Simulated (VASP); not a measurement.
# CdBiRu (P1) in VASP: single point with PBE

Aim: the single point of CdBiRu with PBE.

Everything below comes from runs of VASP 6.6.1. Logs are shortened: lines on timing, memory, paths and dates and some standing lists are left out, and cuts for length are marked.

### Step 1. The cell of the first run

The typed cell holds 3 atoms: a = 4.517 Å, b = 4.562 Å, c = 4.522 Å, α = 59.93°, β = 60.73°, γ = 58.80°.

### Step 2. Single point, PBE

The input, POSCAR:

```
CdBiRu
1.0
    0.0204630000      3.1399390000      3.2473470000
    3.1993270000      0.0160660000      3.2517440000
    3.2249610000      3.1699710000     -0.0095680000
Cd Bi Ru
1 1 1
Direct
    0.5160560000      0.4798630000      0.4939150000
    0.9730060000      0.0972790000      0.0066300000
    0.2159420000      0.2663300000      0.2455730000
```

The input, INCAR.step1:

```
SYSTEM = CdBiRu
  PREC = Accurate
  ENCUT = 400
  EDIFF = 1E-6
  ISMEAR = -1
  SIGMA = 0.1
  LREAL = .False.
  LASPH = .True.
  NELM = 120
  ALGO = Normal
  ISIF = 2
  LWAVE = .False.
  LCHARG = .True.
  LMAXMIX = 4
  GGA = PE
  NBANDS = 28
  GGA_COMPAT = .False.
  NEDOS = 2001
  LORBIT = 11
```

The input, KPOINTS.step1:

```
Automatic mesh
0
Gamma
  5 5 5
  0 0 0
```

The input, INCAR.step2:

```
SYSTEM = CdBiRu
  PREC = Accurate
  ENCUT = 400
  EDIFF = 1E-6
  ISMEAR = -5
  SIGMA = 0.1
  LREAL = .False.
  LASPH = .True.
  NELM = 120
  ALGO = Normal
  ISIF = 2
  LWAVE = .False.
  LCHARG = .False.
  LMAXMIX = 4
  GGA = PE
  LORBIT = 10
  NBANDS = 28
  NEDOS = 2001
  ICHARG = 11
  GGA_COMPAT = .False.
```

The input, KPOINTS.step2:

```
Automatic mesh
0
Gamma
  8 8 8
  0 0 0
```

Potentials or basis: VASP PAW PBE potentials, release 64 (Cd, Bi_d, Ru_pv).

The run is started by

```console
$ cat potpaw_PBE.64/Cd/POTCAR potpaw_PBE.64/Bi_d/POTCAR potpaw_PBE.64/Ru_pv/POTCAR > POTCAR
$ cp INCAR.step1 INCAR
$ cp KPOINTS.step1 KPOINTS
$ mpirun -np 1 vasp_std > vasp.out
$ cp INCAR.step2 INCAR
$ cp KPOINTS.step2 KPOINTS
$ mpirun -np 1 vasp_std > vasp.out
```

OUTCAR:

```text
SYSTEM = CdBiRu
   PREC = Accurate
   ENCUT = 400
   EDIFF = 1E-6
   ISMEAR = -5
   LREAL = .False.
   LASPH = .True.
   NELM = 120
   ISIF = 2
   GGA = PE
   LORBIT = 10
   ICHARG = 11

 ion  position               nearest neighbor table
   1  0.516  0.480  0.494-   3 2.58   2 2.80   3 2.81   3 2.83   3 2.90   2 3.04   2 3.09   2 3.27
                             2 3.52   2 3.63
   2  0.973  0.097  0.007-   3 2.42   1 2.80   3 2.82   3 2.86   1 3.04   3 3.08   1 3.09   1 3.27
                             1 3.52   1 3.63
   3  0.216  0.266  0.246-   2 2.42   1 2.58   1 2.81   2 2.82   1 2.83   2 2.86   1 2.90   2 3.08

  LATTYP: Found a triclinic cell.
 ALAT       =     4.5369515991
 B/A-ratio  =     1.4345923459
 C/A-ratio  =     0.9823512051
 COS(alpha) =     0.0019238808
 COS(beta)  =     0.4839237367
 COS(gamma) =     0.7203275708

  Lattice vectors:

 A1 = (   0.0256340000,   3.1539050000,  -3.2613120000)
 A2 = (   0.0051710000,   0.0139660000,  -6.5086590000)
 A3 = (  -3.1788640000,   3.1238730000,  -0.0043970000)

Analysis of symmetry for initial positions (statically):
=====================================================================
 Subroutine PRICEL returns:
 Original cell was already a primitive cell.

 Routine SETGRP: Setting up the symmetry group for a
 triclinic supercell.

 Subroutine GETGRP returns: Found  1 space group operations
 (whereof  1 operations were pure point group operations)
 out of a pool of  2 trial point group operations.

The static configuration has the point symmetry C_1 .

Analysis of symmetry for dynamics (positions and initial velocities):
=====================================================================
 Subroutine PRICEL returns:
 Original cell was already a primitive cell.

 Routine SETGRP: Setting up the symmetry group for a
 triclinic supercell.

 Subroutine GETGRP returns: Found  1 space group operations
 (whereof  1 operations were pure point group operations)
 out of a pool of  2 trial point group operations.

The dynamic configuration has the point symmetry C_1 .

 Subroutine INISYM returns: Found  1 space group operations
 (whereof  1 operations are pure point group operations),
 and found     1 'primitive' translations

----------------------------------------------------------------------------------------

                                     Primitive cell

  volume of cell :      65.5785

  direct lattice vectors                    reciprocal lattice vectors
     0.020463000  3.139939000  3.247347000    -0.157186915  0.160378063  0.153860730
     3.199327000  0.016066000  3.251744000     0.157430148 -0.159698031  0.153423882
     3.224961000  3.169971000 -0.009568000     0.154899856  0.157411022 -0.153180649

  length of vectors
     4.517178123  4.561774919  4.522077082     0.272216777  0.271710508  0.268768500

  position of ions in fractional coordinates (direct lattice)
     0.516056000  0.479863000  0.493915000
     0.973006000  0.097279000  0.006630000
     0.215942000  0.266330000  0.245573000

  ion indices of the primitive-cell ions
   primitive index   ion index
                 1           1
                 2           2
                 3           3

----------------------------------------------------------------------------------------

 KPOINTS: Automatic mesh

Automatic generation of k-mesh.
 Grid dimensions read from file:
 generate k-points for:    8    8    8

 Generating k-lattice:

  Cartesian coordinates                     Fractional coordinates (reciprocal lattice)
    -0.019648364  0.020047258  0.019232591     0.125000000  0.000000000  0.000000000
     0.019678768 -0.019962254  0.019177985     0.000000000  0.125000000  0.000000000
     0.019362482  0.019676378 -0.019147581     0.000000000  0.000000000  0.125000000

  Length of vectors
     0.034027097  0.033963813  0.033596062

  Shift w.r.t. Gamma in fractional coordinates (k-lattice)
     0.000000000  0.000000000  0.000000000

 TETIRR: Found   1536 inequivalent tetrahedra from     3072

 Subroutine IBZKPT returns following result:
 ===========================================

 Found    260 irreducible k-points:

 Following reciprocal coordinates:
            Coordinates               Weight
  0.000000  0.000000  0.000000      1.000000
  0.125000  0.000000  0.000000      2.000000
  0.250000  0.000000  0.000000      2.000000
  0.375000  0.000000  0.000000      2.000000
  0.500000  0.000000  0.000000      1.000000
  0.000000  0.125000  0.000000      2.000000
[... 16 lines left out ...]
  0.125000  0.375000  0.000000      2.000000
  0.250000  0.375000  0.000000      2.000000
 [... further k-points ...]
   k-points           NKPTS =    260   k-points in BZ     NKDIM =    260   number of bands    NBANDS=     28
   number of dos      NEDOS =   2001   number of ions     NIONS =      3
   total plane-waves  NPLWV =  27000
   dimension x,y,z NGX =    30 NGY =   30 NGZ =   30
   dimension x,y,z NGXF=    60 NGYF=   60 NGZF=   60
   ions per type =               1   1   1
   NGX,Y,Z   is equivalent  to a cutoff of  11.04, 10.93, 11.03 a.u.
   NGXF,Y,Z  is equivalent  to a cutoff of  22.08, 21.87, 22.06 a.u.
 SYSTEM =  CdBiRu
   PREC   = accura    normal or accurate (medium, high low for compatibility)
   ISTART =      0    job   : 0-new  1-cont  2-samecut
   ICHARG =     11    charge: 1-file 2-atom 10-const
   ISPIN  =      1    spin polarized calculation?
   LNONCOLLINEAR =      F non collinear calculations
   LSORBIT =      F    spin-orbit coupling
   LASPH  =      T    aspherical Exc in radial PAW
   ENCUT  =  400.0 eV  29.40 Ry    5.42 a.u.   7.37  7.44  7.37*2*pi/ulx,y,z
   NELM   =    120;   NELMIN=  2; NELMDL=  0     # of ELM steps
   EDIFF  = 0.1E-05   stopping-criterion for ELM
   LREAL  =      F    real-space projection
   EDIFFG = 0.1E-04   stopping-criterion for IOM
   NSW    =      0    number of steps for IOM
   IBRION =     -1    ionic relax: 0-MD 1-quasi-New 2-CG
   NFREE  =      0    steps in history (QN), initial steepest desc. (CG)
   ISIF   =      2    stress and relaxation
   ISYM   =      2    0-nonsym 1-usesym 2-fastsym
   POTIM  = 0.5000    time-step for ionic-motion
   TEBEG  =    0.0;   TEEND  =   0.0 temperature during run
   PSTRESS=    0.0 pullay stress
   NELECT =      41.0000    total number of electrons
   NUPDOWN=      -1.0000    fix difference up-down
   EMIN   =  10.00;   EMAX   =-10.00  energy-range for DOS
   EFERMI =   0.00;   METHOD = LEGACY
   ISMEAR =    -5;   SIGMA  =   0.10  broadening in eV -4-tet -1-fermi 0-gaus
   EFERMI_NEDOS =   21; number of points for ismear=-14 and -15
   IALGO  =     38    algorithm
   IMIX   =      4    mixing-type and parameters
     AMIX     =   0.40;   BMIX     =  1.00
     AMIX_MAG =   1.60;   BMIX_MAG =  1.00
  volume/ion in A,a.u.               =      21.86       147.52
  Fermi-wavevector in a.u.,A,eV,Ry     =   1.399852  2.645337 26.661792  1.959586
  Thomas-Fermi vector in A             =   2.522871
   LORBIT       =     10    0 simple, 1 ext, 2 COOP (PROOUT), +10 PAW based schemes
   GGA     = PE    functional components
   LHFCALC =     F    Hartree Fock is set to
   AEXX    =    0.0000 exact exchange contribution
   IVDW    =     0    specifies the selected vdW correction
   LEPSILON=     F    determine dielectric tensor
   LRPA    =     F    only Hartree local field effects (RPA)
 non-spin polarized calculation
 Fermi weights with tetrahedron method with Bloechl corrections
  energy-cutoff  :      400.00
  volume of cell :       65.58
 maximum number of plane-waves:      1217
 NGX is ok and might be reduce to    30

 number of electron      40.9999999 magnetization

 Free energy of the ion-electron system (eV)
  ---------------------------------------------------
  ext. energy  EPLUGINS =         0.00000000
  ---------------------------------------------------
  free energy    TOTEN  =       -11.85797762 eV

  energy without entropy =      -11.85797762  energy(sigma->0) =      -11.85797762

 E-fermi :   6.9600     XC(G=0): -11.2125

 val. band max:        7.0904268105   @ k =   0.2500  -0.1250   0.2500
 cond. band min:       6.8978730163   @ k =  -0.2500   0.2500   0.0000
 fundamental gap:     -0.1925537942
 Fermi energy:         6.9600360023

 k-point     1 :       0.0000    0.0000    0.0000
  band No.  band energies     occupation
      1     -35.0022      2.00000
      2     -34.7693      2.00000
      3     -34.6578      2.00000
      4     -15.8928      2.00000
      5     -15.8864      2.00000
      6     -15.8606      2.00000
[... 20 lines left out ...]
     27      13.6128      0.00000
     28      13.7225      0.00000

 k-point     2 :       0.1250    0.0000    0.0000
  band No.  band energies     occupation
      1     -35.0022      2.00000
      2     -34.7692      2.00000
      3     -34.6578      2.00000
      4     -15.8928      2.00000
      5     -15.8854      2.00000
      6     -15.8613      2.00000
[... 20 lines left out ...]
     27      13.7341      0.00000
     28      13.9792      0.00000

 k-point     3 :       0.2500    0.0000    0.0000
  band No.  band energies     occupation
      1     -35.0025      2.00000
      2     -34.7694      2.00000
      3     -34.6578      2.00000
      4     -15.8921      2.00000
      5     -15.8836      2.00000
      6     -15.8638      2.00000
[... 20 lines left out ...]
     27      14.1045      0.00000
     28      14.7676      0.00000

 k-point     4 :       0.3750    0.0000    0.0000
  band No.  band energies     occupation
      1     -35.0028      2.00000
      2     -34.7696      2.00000
      3     -34.6580      2.00000
      4     -15.8902      2.00000
      5     -15.8835      2.00000
      6     -15.8665      2.00000
[... 20 lines left out ...]
     27      15.0570      0.00000
     28      15.8719      0.00000

 k-point     5 :       0.5000    0.0000    0.0000
  band No.  band energies     occupation
      1     -35.0029      2.00000
      2     -34.7697      2.00000
      3     -34.6581      2.00000
      4     -15.8879      2.00000
      5     -15.8855      2.00000
      6     -15.8674      2.00000
[... 20 lines left out ...]
     27      16.0591      0.00000
     28      16.5225      0.00000

 k-point     6 :       0.0000    0.1250    0.0000
  band No.  band energies     occupation
      1     -35.0021      2.00000
      2     -34.7693      2.00000
      3     -34.6579      2.00000
      4     -15.8925      2.00000
      5     -15.8855      2.00000
      6     -15.8602      2.00000
[... 463 lines left out ...]
      5     -15.8805      2.00000
      6     -15.8598      2.00000
[... 20 lines left out ...]
     27      14.5228      0.00000
     28      15.0511      0.00000

 k-point    22 :       0.0000    0.3750    0.0000
  band No.  band energies     occupation
      1     -35.0022      2.00000
      2     -34.7694      2.00000
      3     -34.6590      2.00000
      4     -15.8916      2.00000
      5     -15.8809      2.00000
      6     -15.8582      2.00000
[... 20 lines left out ...]
     27      15.0894      0.00000
     28      16.2761      0.00000

 k-point    23 :       0.1250    0.3750    0.0000
  band No.  band energies     occupation
      1     -35.0024      2.00000
      2     -34.7694      2.00000
      3     -34.6587      2.00000
      4     -15.8921      2.00000
      5     -15.8837      2.00000
      6     -15.8589      2.00000
[... 20 lines left out ...]
     27      14.4608      0.00000
     28      16.3178      0.00000

 k-point    24 :       0.2500    0.3750    0.0000
  band No.  band energies     occupation
      1     -35.0029      2.00000
      2     -34.7694      2.00000
      3     -34.6583      2.00000
      4     -15.8955      2.00000
      5     -15.8845      2.00000
      6     -15.8608      2.00000
[... 20 lines left out ...]
     27      15.1555      0.00000
     28      17.2818      0.00000

 [... further k-points ...]
[... 5 lines left out ...]
  --------------------------------------------------------------------------------------
  -------------------------------------------------------------------------------------
  Total        6.2108864      5.3198863      4.4781340      2.1224294      4.2893936      0.4816326
  in kB      151.7408256    129.9724207    109.4072090     51.8539810    104.7960119     11.7669723
  external PRESSURE =     130.3734851 kB  Pullay stress =       0.0000000 kB

 VOLUME and BASIS-vectors are now :
 -----------------------------------------------------------------------------
  energy-cutoff  :      400.00
  volume of cell :       65.58
      direct lattice vectors                 reciprocal lattice vectors
     0.020463000  3.139939000  3.247347000    -0.157186915  0.160378063  0.153860730
     3.199327000  0.016066000  3.251744000     0.157430148 -0.159698031  0.153423882
     3.224961000  3.169971000 -0.009568000     0.154899856  0.157411022 -0.153180649

 POSITION                                       TOTAL-FORCE (eV/Angst)
 -----------------------------------------------------------------------------------
      3.13866      3.19379      3.23148         2.089294     -0.781847     -0.146837
      0.35252      3.07776      3.47595        -3.521913     -1.862116     -2.447620
      1.64846      1.46078      1.56493         1.432619      2.643963      2.594457
 -----------------------------------------------------------------------------------
    total drift:                                0.002116     -0.000803      0.002548

  FREE ENERGIE OF THE ION-ELECTRON SYSTEM (eV)
  ---------------------------------------------------
  free  energy   TOTEN  =       -11.8579776178 eV

  energy  without entropy=      -11.8579776178  energy(sigma->0) =      -11.85797762

 total charge

# of ion       s       p       d       tot
------------------------------------------
    1        0.551   0.370   9.507  10.428
    2        1.462   1.511   9.992  12.964
    3        0.327   6.152   6.315  12.794
--------------------------------------------------
tot          2.340   8.032  25.813  36.186
```

It took 4.1 min on 1 thread of Intel Xeon 8481C, shared host; peak memory 0.43 GiB.

What came out:

- Valence electrons inside the program's atomic spheres: Cd 10.43; Bi 12.96; Ru 12.79

Levels at points of the mesh, in eV from the Fermi level:
```tsv
k point	band 19	band 20	band 21	band 22	band 23	band 24
(0.00, 0.00, 0.00)	-1.01	-0.93	2.72	3.41	3.48	5.49
(0.50, 0.00, 0.00)	-1.08	-0.62	0.48	1.77	2.35	4.19
(0.00, 0.50, 0.00)	-0.75	-0.62	1.12	1.56	2.41	4.27
(0.50, 0.50, 0.00)	-1.14	-0.89	-0.80	-0.44	1.99	4.44
(0.00, 0.00, 0.50)	-0.98	-0.65	0.50	1.65	2.68	4.40
(0.50, 0.00, 0.50)	-1.30	-0.84	-0.70	-0.34	1.87	4.14
(0.00, 0.50, 0.50)	-1.14	-0.96	-0.78	-0.38	1.94	4.45
(0.50, 0.50, 0.50)	-1.19	-0.97	-0.14	1.14	2.38	4.90
```

Caveat: spin-orbit coupling is left out, which moves the levels of the heavy elements.
